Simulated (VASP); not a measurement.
# Cd (P6_3/mmc) in VASP: relaxation of cell and atoms with LDA

Aim: the relaxation of cell and atoms of Cd with LDA.

Program: VASP 6.6.1. These are calculated values, not measurements. Logs are shortened: lines on timing, memory, paths and dates and some standing lists are left out, and cuts for length are marked.

### Step 1. The cell of the first run

The structure is hexagonal, space group P6_3/mmc (No. 194). The conventional cell has a = 2.980 Å, b = 2.980 Å, c = 5.620 Å, α = 90.00°, β = 90.00°, γ = 120.00°. Within 3.9 Å of Cd (site symmetry -6m2) lie 12 Cd at 2.98 to 3.29 Å.

### Step 2. Relaxation of cell and atoms, LDA

The input, INCAR:

```
  PREC = Accurate
  ENCUT = 630
  EDIFF = 1E-7
  ISMEAR = 0
  SIGMA = 0.05
  LREAL = False
  LASPH = True
  NELM = 120
  ALGO = Normal
  ISIF = 3
  LWAVE = False
  LCHARG = False
  GGA = CA
  IBRION = 2
  NSW = 80
  EDIFFG = -0.01
  GGA_COMPAT = False
  NELMIN = 4
```

The input, KPOINTS:

```
Automatic mesh
0
Gamma
  16 16 8
```

The input, POSCAR:

```
Cd
1.0
    2.9800000000      0.0000000000      0.0000000000
   -1.4900000000      2.5807557033      0.0000000000
    0.0000000000      0.0000000000      5.6202800000
Cd
2
Direct
    0.3333333333      0.6666666667      0.7500000000
    0.6666666667      0.3333333333      0.2500000000
```

Potentials or basis: VASP PAW LDA potentials, release 64 (Cd_sv_GW).

On the command line:

```console
cat potpaw_LDA.64/Cd_sv_GW/POTCAR > POTCAR
mpirun -np 1 vasp_std > vasp.out
```

OUTCAR:

```text
PREC = Accurate
   ENCUT = 630
   EDIFF = 1E-7
   ISMEAR = 0
   LREAL = False
   LASPH = True
   NELM = 120
   ISIF = 3
   GGA = CA
   IBRION = 2
   NSW = 80
   EDIFFG = -0.01
   NELMIN = 4

 ion  position               nearest neighbor table
   1  0.333  0.667  0.750-
   2  0.667  0.333  0.250-

  LATTYP: Found a hexagonal cell.
 ALAT       =     2.9800000000
 C/A-ratio  =     1.8860000000

  Lattice vectors:

 A1 = (   2.9800000000,   0.0000000000,   0.0000000000)
 A2 = (  -1.4900000000,   2.5807557033,   0.0000000000)
 A3 = (   0.0000000000,   0.0000000000,   5.6202800000)

Analysis of symmetry for initial positions (statically):
=====================================================================
 Subroutine PRICEL returns:
 Original cell was already a primitive cell.

 Routine SETGRP: Setting up the symmetry group for a
 hexagonal supercell.

 Subroutine GETGRP returns: Found 24 space group operations
 (whereof 12 operations were pure point group operations)
 out of a pool of 24 trial point group operations.

The static configuration has the point symmetry D_3d.
 The point group associated with its full space group is D_6h.

Analysis of symmetry for dynamics (positions and initial velocities):
=====================================================================
 Subroutine PRICEL returns:
 Original cell was already a primitive cell.

 Routine SETGRP: Setting up the symmetry group for a
 hexagonal supercell.

 Subroutine GETGRP returns: Found 24 space group operations
 (whereof 12 operations were pure point group operations)
 out of a pool of 24 trial point group operations.

The dynamic configuration has the point symmetry D_3d.
 The point group associated with its full space group is D_6h.

 Subroutine INISYM returns: Found 24 space group operations
 (whereof 12 operations are pure point group operations),
 and found     1 'primitive' translations

----------------------------------------------------------------------------------------

                                     Primitive cell

  volume of cell :      43.2236

  direct lattice vectors                    reciprocal lattice vectors
     2.980000000  0.000000000  0.000000000     0.335570470  0.193741701  0.000000000
    -1.490000000  2.580755703  0.000000000     0.000000000  0.387483402  0.000000000
     0.000000000  0.000000000  5.620280000     0.000000000  0.000000000  0.177927078

  length of vectors
     2.980000000  2.980000000  5.620280000     0.387483402  0.387483402  0.177927078

  position of ions in fractional coordinates (direct lattice)
     0.333333333  0.666666667  0.750000000
     0.666666667  0.333333333  0.250000000

  ion indices of the primitive-cell ions
   primitive index   ion index
                 1           1
                 2           2

----------------------------------------------------------------------------------------

 KPOINTS: Automatic mesh

Automatic generation of k-mesh.
 Grid dimensions read from file:
 generate k-points for:   16   16    8

 Generating k-lattice:

  Cartesian coordinates                     Fractional coordinates (reciprocal lattice)
     0.020973154  0.012108856  0.000000000     0.062500000  0.000000000  0.000000000
     0.000000000  0.024217713  0.000000000     0.000000000  0.062500000  0.000000000
     0.000000000  0.000000000  0.022240885     0.000000000  0.000000000  0.125000000

  Length of vectors
     0.024217713  0.024217713  0.022240885

  Shift w.r.t. Gamma in fractional coordinates (k-lattice)
     0.000000000  0.000000000  0.000000000

 Subroutine IBZKPT returns following result:
 ===========================================

 Found    150 irreducible k-points:

 Following reciprocal coordinates:
            Coordinates               Weight
  0.000000  0.000000  0.000000      1.000000
  0.062500  0.000000  0.000000      6.000000
  0.125000  0.000000  0.000000      6.000000
  0.187500  0.000000  0.000000      6.000000
  0.250000  0.000000  0.000000      6.000000
  0.312500  0.000000  0.000000      6.000000
[... 16 lines left out ...]
  0.187500  0.187500  0.000000      6.000000
  0.250000  0.187500  0.000000     12.000000
 [... further k-points ...]
   k-points           NKPTS =    150   k-points in BZ     NKDIM =    150   number of bands    NBANDS=     24
   number of dos      NEDOS =    301   number of ions     NIONS =      2
   total plane-waves  NPLWV =  27648
   dimension x,y,z NGX =    24 NGY =   24 NGZ =   48
   dimension x,y,z NGXF=    48 NGYF=   48 NGZF=   96
   ions per type =               2
   NGX,Y,Z   is equivalent  to a cutoff of  13.39, 13.39, 14.20 a.u.
   NGXF,Y,Z  is equivalent  to a cutoff of  26.78, 26.78, 28.40 a.u.
 SYSTEM =  unknown system
   PREC   = accura    normal or accurate (medium, high low for compatibility)
   ISTART =      0    job   : 0-new  1-cont  2-samecut
   ICHARG =      2    charge: 1-file 2-atom 10-const
   ISPIN  =      1    spin polarized calculation?
   LNONCOLLINEAR =      F non collinear calculations
   LSORBIT =      F    spin-orbit coupling
   LASPH  =      T    aspherical Exc in radial PAW
   ENCUT  =  630.0 eV  46.30 Ry    6.80 a.u.   6.10  6.10 11.50*2*pi/ulx,y,z
   NELM   =    120;   NELMIN=  4; NELMDL= -5     # of ELM steps
   EDIFF  = 0.1E-06   stopping-criterion for ELM
   LREAL  =      F    real-space projection
   EDIFFG = -.1E-01   stopping-criterion for IOM
   NSW    =     80    number of steps for IOM
   IBRION =      2    ionic relax: 0-MD 1-quasi-New 2-CG
   NFREE  =      1    steps in history (QN), initial steepest desc. (CG)
   ISIF   =      3    stress and relaxation
   ISYM   =      2    0-nonsym 1-usesym 2-fastsym
   POTIM  = 0.5000    time-step for ionic-motion
   TEBEG  =    0.0;   TEEND  =   0.0 temperature during run
   PSTRESS=    0.0 pullay stress
   NELECT =      40.0000    total number of electrons
   NUPDOWN=      -1.0000    fix difference up-down
   EMIN   =  10.00;   EMAX   =-10.00  energy-range for DOS
   EFERMI =   0.00;   METHOD = LEGACY
   ISMEAR =     0;   SIGMA  =   0.05  broadening in eV -4-tet -1-fermi 0-gaus
   EFERMI_NEDOS =   21; number of points for ismear=-14 and -15
   IALGO  =     38    algorithm
   IMIX   =      4    mixing-type and parameters
     AMIX     =   0.40;   BMIX     =  1.00
     AMIX_MAG =   1.60;   BMIX_MAG =  1.00
  volume/ion in A,a.u.               =      21.61       145.84
  Fermi-wavevector in a.u.,A,eV,Ry     =   1.595344  3.014764 34.628512  2.545124
  Thomas-Fermi vector in A             =   2.693278
   LORBIT       =      0    0 simple, 1 ext, 2 COOP (PROOUT), +10 PAW based schemes
   GGA     = CA    functional components
   LHFCALC =     F    Hartree Fock is set to
   AEXX    =    0.0000 exact exchange contribution
   IVDW    =     0    specifies the selected vdW correction
   LEPSILON=     F    determine dielectric tensor
   LRPA    =     F    only Hartree local field effects (RPA)
 conjugate gradient relaxation of ions
 non-spin polarized calculation
 Gauss-broadening in eV      SIGMA  =   0.05
  energy-cutoff  :      630.00
  volume of cell :       43.22
 maximum number of plane-waves:      1588
   NGX = 13   NGY = 13   NGZ = 23

--------------------------------------- Ionic step        1  -------------------------------------------

 number of electron      39.9999999 magnetization

 Free energy of the ion-electron system (eV)
  ---------------------------------------------------
  ext. energy  EPLUGINS =         0.00000000
  ---------------------------------------------------
  free energy    TOTEN  =        -3.02978187 eV

  energy without entropy =       -3.02955308  energy(sigma->0) =       -3.02966747

------------------------ aborting loop because EDIFF is reached ----------------------------------------

  FORCE on cell =-STRESS in cart. coord.  units (eV):
  Direction    XX          YY          ZZ          XY          YZ          ZX
  --------------------------------------------------------------------------------------
  -------------------------------------------------------------------------------------
  Total       -1.2716436     -1.2716436     -1.1870628     -0.0000000      0.0000000      0.0000000
  in kB      -47.1362333    -47.1362333    -44.0010625     -0.0000000      0.0000000      0.0000000
  external PRESSURE =     -46.0911763 kB  Pullay stress =       0.0000000 kB

 VOLUME and BASIS-vectors are now :
 -----------------------------------------------------------------------------
  energy-cutoff  :      630.00
  volume of cell :       43.22
      direct lattice vectors                 reciprocal lattice vectors
     2.980000000  0.000000000  0.000000000     0.335570470  0.193741701  0.000000000
    -1.490000000  2.580755703  0.000000000     0.000000000  0.387483402  0.000000000
     0.000000000  0.000000000  5.620280000     0.000000000  0.000000000  0.177927078
[... 109 lines left out ...]
 POSITION                                       TOTAL-FORCE (eV/Angst)
 -----------------------------------------------------------------------------------
     -0.00000      1.68355      4.08404        -0.000000      0.000000      0.000000
      1.45800      0.84178      1.36135         0.000000     -0.000000      0.000000
 -----------------------------------------------------------------------------------
    total drift:                               -0.000001      0.000000     -0.000000

  FREE ENERGIE OF THE ION-ELECTRON SYSTEM (eV)
  ---------------------------------------------------
  free  energy   TOTEN  =        -3.0785173338 eV

  energy  without entropy=       -3.0781076218  energy(sigma->0) =       -3.07831248

--------------------------------------- Ionic step        5  -------------------------------------------

 number of electron      39.9999978 magnetization

 Free energy of the ion-electron system (eV)
  ---------------------------------------------------
  ext. energy  EPLUGINS =         0.00000000
  ---------------------------------------------------
  free energy    TOTEN  =        -3.07970234 eV

  energy without entropy =       -3.07937059  energy(sigma->0) =       -3.07953647

 E-fermi :   7.1312     XC(G=0): -12.1246

 val. band max:        7.1311368427   @ k =   0.3125   0.0000   0.0000
 cond. band min:       7.1312133879   @ k =   0.2500   0.1875   0.0000
 fundamental gap:      0.0000765452
 Fermi energy:         7.1311604858

 k-point     1 :       0.0000    0.0000    0.0000
  band No.  band energies     occupation
      1     -95.5539      2.00000
      2     -95.5518      2.00000
      3     -56.9353      2.00000
      4     -56.9030      2.00000
      5     -56.8875      2.00000
      6     -56.8875      2.00000
[... 16 lines left out ...]
     23      20.8769      0.00000
     24      22.0863      0.00000
[... 598 lines left out ...]
      2     -95.5473      2.00000
      3     -56.9388      2.00000
      4     -56.9374      2.00000
      5     -56.9201      2.00000
      6     -56.9107      2.00000
[... 16 lines left out ...]
     23      11.8372      0.00000
     24      15.4742      0.00000

 [... further k-points ...]

------------------------ aborting loop because EDIFF is reached ----------------------------------------

  FORCE on cell =-STRESS in cart. coord.  units (eV):
  Direction    XX          YY          ZZ          XY          YZ          ZX
  --------------------------------------------------------------------------------------
  -------------------------------------------------------------------------------------
  Total       -0.0075520     -0.0075520      0.0062481      0.0000000     -0.0000000      0.0000000
  in kB       -0.3030855     -0.3030855      0.2507584      0.0000000     -0.0000000      0.0000000
  external PRESSURE =      -0.1184709 kB  Pullay stress =       0.0000000 kB

 VOLUME and BASIS-vectors are now :
 -----------------------------------------------------------------------------
  energy-cutoff  :      630.00
  volume of cell :       39.92
      direct lattice vectors                 reciprocal lattice vectors
     2.924952929 -0.000000000 -0.000000000     0.341885844  0.197387884  0.000000000
    -1.462476464  2.533083541  0.000000000     0.000000000  0.394775768  0.000000000
    -0.000000000 -0.000000000  5.388107251    -0.000000000 -0.000000000  0.185593930

 POSITION                                       TOTAL-FORCE (eV/Angst)
 -----------------------------------------------------------------------------------
     -0.00000      1.68872      4.04108        -0.000000     -0.000000      0.000000
      1.46248      0.84436      1.34703         0.000000      0.000000     -0.000000
 -----------------------------------------------------------------------------------
    total drift:                               -0.000001      0.000000     -0.000000

  FREE ENERGIE OF THE ION-ELECTRON SYSTEM (eV)
  ---------------------------------------------------
  free  energy   TOTEN  =        -3.0797023441 eV

  energy  without entropy=       -3.0793705929  energy(sigma->0) =       -3.07953647

 reached required accuracy - stopping structural energy minimisation
```

It took 5.5 min on 1 thread of Intel Xeon 6975P-C (Granite Rapids), shared host; peak memory 0.32 GiB.

What came out:

```yaml
Free_energy: -3.0797 eV
Relaxed_volume: 19.96 Å³/atom
Relaxed_cell: a = 2.925 Å, b = 2.925 Å, c = 5.388 Å, α = 90.00°, β = 90.00°, γ = 120.00°
Space_group_after_relaxing_to_0.1_Å: P6_3/mmc (No. 194)
Energy_gained_by_relaxing: 25.0 meV/atom
Ionic_steps: 5
Pressure_after_relaxing: 0.0 GPa
Band_gap_on_the_k_mesh: zero (bands 20 and 21 overlap by 3.90 eV)
```

The path:
| step | energy change (eV) | largest force (eV/Å) | pressure (GPa) | volume (Å³) |
| --- | --- | --- | --- | --- |
| 1 | 0.0000 | 0.0000 | -4.61 | 43.22 |
| 2 | -0.0420 | 0.0000 | 1.60 | 39.45 |
| 3 | -0.0459 | 0.0000 | -0.01 | 40.25 |
| 4 | -0.0487 | 0.0000 | -0.03 | 40.10 |
| 5 | -0.0499 | 0.0000 | -0.01 | 39.92 |

Final structure:
```
Cd
1.0
     2.92495    0.00000    0.00000
    -1.46248    2.53308    0.00000
     0.00000    0.00000    5.38811
Cd
2
Direct
  0.33333 0.66667 0.75000
  0.66667 0.33333 0.25000
```

Levels at points of the mesh, in eV from the Fermi level:
```
           k point  band 16  band 17  band 18  band 19  band 20  band 21  band 22  band 23  band 24
(0.00, 0.00, 0.00)    -8.91    -8.91    -8.57    -8.57    -3.40    -2.82    11.21    13.75    14.96
(0.50, 0.00, 0.00)    -8.58    -8.30    -8.27    -2.72    -2.08     2.10     2.97     3.54     5.50
(0.00, 0.00, 0.50)    -8.71    -8.71    -8.71    -7.88    -7.88     4.22     4.22    14.01    14.01
(0.50, 0.00, 0.50)    -8.57    -8.28    -8.28    -1.89    -1.89     0.08     0.08     8.45     8.45
```
